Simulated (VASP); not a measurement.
# Ir (Fm-3m) in VASP: single point with PBEsol

Aim: the single point of Ir with PBEsol.

All numbers are computed with VASP 6.6.1; they aren't measurements. Logs are shortened: lines on timing, memory, paths and dates and some standing lists are left out, and cuts for length are marked.

## 1. The cell of the first run

Symmetry: Fm-3m, No. 225, cubic system. The conventional cell has a = 3.829 Å, b = 3.829 Å, c = 3.829 Å, α = 90.00°, β = 90.00°, γ = 90.00°. Within 3.6 Å of Ir (site symmetry m-3m) lie 12 Ir at 2.71 Å.

## 2. Single point, PBEsol

The input, INCAR:

```
PREC = Accurate
ENCUT = 560
EDIFF = 1E-6
ISMEAR = 0
SIGMA = 0.1
LREAL = False
LASPH = True
NELM = 120
ALGO = Normal
ISIF = 2
LWAVE = False
LCHARG = False
GGA = PS
NBANDS = 14
GGA_COMPAT = False
```

The input, KPOINTS:

```
Automatic mesh
0
Gamma
  9 9 9
```

The input, POSCAR:

```
Ir
1.0
    1.3535947445      0.7814982901      2.2103609410
   -1.3535947445      0.7814982901      2.2103609410
    0.0000000000     -1.5629965802      2.2103609410
Ir
1
Direct
    0.0000000000      0.0000000000      0.0000000000
```

Potentials or basis: VASP PAW PBE potentials, release 64 (Ir_sv_GW).

Started as:

```
> cat potpaw_PBE.64/Ir_sv_GW/POTCAR > POTCAR
> mpirun -np 1 vasp_std > vasp.out
```

OUTCAR:

```text
PREC = Accurate
   ENCUT = 560
   EDIFF = 1E-6
   ISMEAR = 0
   LREAL = False
   LASPH = True
   NELM = 120
   ISIF = 2
   GGA = PS

 ion  position               nearest neighbor table
   1  0.000  0.000  0.000-

  LATTYP: Found a trigonal (rhomboedric) cell.
 ALAT       =     2.7071486474
 COS(alpha) =     0.4999849133

  Lattice vectors:

 A1 = (   1.3535947445,   0.7814982901,   2.2103609410)
 A2 = (  -1.3535947445,   0.7814982901,   2.2103609410)
 A3 = (   0.0000000000,  -1.5629965802,   2.2103609410)

Analysis of symmetry for initial positions (statically):
=====================================================================
 Subroutine PRICEL returns:
 Original cell was already a primitive cell.

 Routine SETGRP: Setting up the symmetry group for a
 trigonal (rhombohedral) supercell.

 Subroutine GETGRP returns: Found 12 space group operations
 (whereof 12 operations were pure point group operations)
 out of a pool of 12 trial point group operations.

The static configuration has the point symmetry D_3d.

Analysis of symmetry for dynamics (positions and initial velocities):
=====================================================================
 Subroutine PRICEL returns:
 Original cell was already a primitive cell.

 Routine SETGRP: Setting up the symmetry group for a
 trigonal (rhombohedral) supercell.

 Subroutine GETGRP returns: Found 12 space group operations
 (whereof 12 operations were pure point group operations)
 out of a pool of 12 trial point group operations.

The dynamic configuration has the point symmetry D_3d.

 Subroutine INISYM returns: Found 12 space group operations
 (whereof 12 operations are pure point group operations),
 and found     1 'primitive' translations

----------------------------------------------------------------------------------------

                                     Primitive cell

  volume of cell :      14.0291

  direct lattice vectors                    reciprocal lattice vectors
     1.353594745  0.781498290  2.210360941     0.369386777  0.213265555  0.150804933
    -1.353594745  0.781498290  2.210360941    -0.369386777  0.213265555  0.150804933
     0.000000000 -1.562996580  2.210360941     0.000000000 -0.426531110  0.150804933

  length of vectors
     2.707148647  2.707148647  2.707148647     0.452405698  0.452405698  0.452405698

  position of ions in fractional coordinates (direct lattice)
     0.000000000  0.000000000  0.000000000

  ion indices of the primitive-cell ions
   primitive index   ion index
                 1           1

----------------------------------------------------------------------------------------

[... 83 lines left out ...]
   EFERMI =   0.00;   METHOD = LEGACY
   ISMEAR =     0;   SIGMA  =   0.10  broadening in eV -4-tet -1-fermi 0-gaus
   EFERMI_NEDOS =   21; number of points for ismear=-14 and -15
   IALGO  =     38    algorithm
   IMIX   =      4    mixing-type and parameters
     AMIX     =   0.40;   BMIX     =  1.00
     AMIX_MAG =   1.60;   BMIX_MAG =  1.00
  volume/ion in A,a.u.               =      14.03        94.67
  Fermi-wavevector in a.u.,A,eV,Ry     =   1.745343  3.298220 41.446363  3.046222
  Thomas-Fermi vector in A             =   2.817048
   LORBIT       =      0    0 simple, 1 ext, 2 COOP (PROOUT), +10 PAW based schemes
   GGA     = PS    functional components
   LHFCALC =     F    Hartree Fock is set to
   AEXX    =    0.0000 exact exchange contribution
   IVDW    =     0    specifies the selected vdW correction
   LEPSILON=     F    determine dielectric tensor
   LRPA    =     F    only Hartree local field effects (RPA)
 non-spin polarized calculation
 Gauss-broadening in eV      SIGMA  =   0.10
  energy-cutoff  :      560.00
  volume of cell :       14.03
 maximum number of plane-waves:       440
 NGX is ok and might be reduce to    24
   NGX = 11   NGY = 11   NGZ = 11

 number of electron      17.0000000 magnetization

 Free energy of the ion-electron system (eV)
  ---------------------------------------------------
  ext. energy  EPLUGINS =         0.00000000
  ---------------------------------------------------
  free energy    TOTEN  =       -10.42378970 eV

  energy without entropy =      -10.42146651  energy(sigma->0) =      -10.42262811

 E-fermi :  12.8164     XC(G=0): -14.7611

 val. band max:       12.6658311555   @ k =   0.3333  -0.0000  -0.0000
 cond. band min:      12.8531044864   @ k =   0.4444   0.3333  -0.1111
 fundamental gap:      0.1872733310
 Fermi energy:        12.8164031414

 k-point     1 :       0.0000    0.0000    0.0000
  band No.  band energies     occupation
      1     -80.1617      2.00000
      2     -36.5343      2.00000
      3     -36.5343      2.00000
      4     -36.5343      2.00000
      5       1.6361      2.00000
      6       8.9531      2.00000
      7       8.9531      2.00000
      8       8.9534      2.00000
      9      11.6899      2.00000
     10      11.6899      2.00000
     11      26.4724      0.00000
     12      32.0066      0.00000
     13      32.0066      0.00000
     14      32.0073      0.00000
[... 377 lines left out ...]
      1     -80.1012      2.00000
      2     -37.2023      2.00000
      3     -36.7140      2.00000
      4     -36.6301      2.00000
      5       5.1368      2.00000
      6       8.7408      2.00000
      7       9.3153      2.00000
      8       9.3854      2.00000
      9      12.3939      2.00000
     10      14.4942      0.00000
     11      23.1048      0.00000
     12      27.8992      0.00000
     13      31.3837      0.00000
     14      34.9648      0.00000

 [... further k-points ...]

------------------------ aborting loop because EDIFF is reached ----------------------------------------

  FORCE on cell =-STRESS in cart. coord.  units (eV):
  Direction    XX          YY          ZZ          XY          YZ          ZX
  --------------------------------------------------------------------------------------
  -------------------------------------------------------------------------------------
  Total       -0.1625002     -0.1625002     -0.1612060      0.0000000     -0.0000000     -0.0000000
  in kB      -18.5580960    -18.5580960    -18.4102907      0.0000000     -0.0000000     -0.0000000
  external PRESSURE =     -18.5088275 kB  Pullay stress =       0.0000000 kB

 VOLUME and BASIS-vectors are now :
 -----------------------------------------------------------------------------
  energy-cutoff  :      560.00
  volume of cell :       14.03
      direct lattice vectors                 reciprocal lattice vectors
     1.353594745  0.781498290  2.210360941     0.369386777  0.213265555  0.150804933
    -1.353594745  0.781498290  2.210360941    -0.369386777  0.213265555  0.150804933
     0.000000000 -1.562996580  2.210360941     0.000000000 -0.426531110  0.150804933

 POSITION                                       TOTAL-FORCE (eV/Angst)
 -----------------------------------------------------------------------------------
      0.00000      0.00000      0.00000         0.000000      0.000000     -0.000000
 -----------------------------------------------------------------------------------
    total drift:                               -0.000000     -0.000000     -0.000000

  FREE ENERGIE OF THE ION-ELECTRON SYSTEM (eV)
  ---------------------------------------------------
  free  energy   TOTEN  =       -10.4237896994 eV

  energy  without entropy=      -10.4214665113  energy(sigma->0) =      -10.42262811
```

OSZICAR:

```text
N       E                     dE             d eps       ncg     rms          rms(c)
DAV:   1     0.120541058038E+03    0.12054E+03   -0.11894E+04  2440   0.134E+03
DAV:   2    -0.979930549828E+01   -0.13034E+03   -0.12490E+03  3004   0.409E+02
DAV:   3    -0.116597429748E+02   -0.18604E+01   -0.18558E+01  2644   0.464E+01
DAV:   4    -0.116625435082E+02   -0.28005E-02   -0.28005E-02  2776   0.221E+00
DAV:   5    -0.116625491507E+02   -0.56425E-05   -0.56430E-05  2668   0.944E-02    0.750E+01
DAV:   6    -0.105345826152E+02    0.11280E+01   -0.15013E+00  2512   0.131E+01    0.407E+01
DAV:   7    -0.104423912763E+02    0.92191E-01   -0.44762E-01  2692   0.663E+00    0.757E+00
DAV:   8    -0.104239629810E+02    0.18428E-01   -0.64363E-02  2380   0.318E+00    0.709E-01
DAV:   9    -0.104239286682E+02    0.34313E-04   -0.85957E-04  2746   0.329E-01    0.322E-01
DAV:  10    -0.104237902990E+02    0.13837E-03   -0.20148E-04  2494   0.211E-01    0.267E-01
DAV:  11    -0.104237896994E+02    0.59960E-06   -0.42794E-06  2698   0.272E-02
   1 F= -.10423790E+02 E0= -.10422628E+02  d E =-.232319E-02
```

stdout:

```text
POSCAR found type information on POSCAR Ir
 POSCAR found :  1 types and       1 ions
 scaLAPACK will be used
 -----------------------------------------------------------------------------
|                                                                             |
|                                                                             |
|     You enforced a specific xc type in the INCAR file but a different       |
[... 26 lines left out ...]
 -----------------------------------------------------------------------------

 LDA part: xc-table for (Slater+PW92), standard interpolation
 POSCAR, INCAR and KPOINTS ok, starting setup
 FFT: planning ... GRIDC
 FFT: planning ... GRID_SOFT
 FFT: planning ... GRID
 WAVECAR not read
 entering main loop
```

Run time: 20 s. Hardware: 1 thread of AMD EPYC 7R13 (Zen 3), shared host; peak memory 0.13 GiB.

Results:

```
Free energy            : -10.4238 eV
Pressure               : -1.9 GPa
Band gap on the k mesh : zero (an odd number of electrons rules out a gap without spin polarisation)
```

Caveat: the PAW data sets were made with another functional, which shifts forces and pressure a little; spin-orbit coupling is left out, which moves the levels of the heavy elements.

The gap in the log of VASP goes by the Fermi energy; the results here count the filled bands.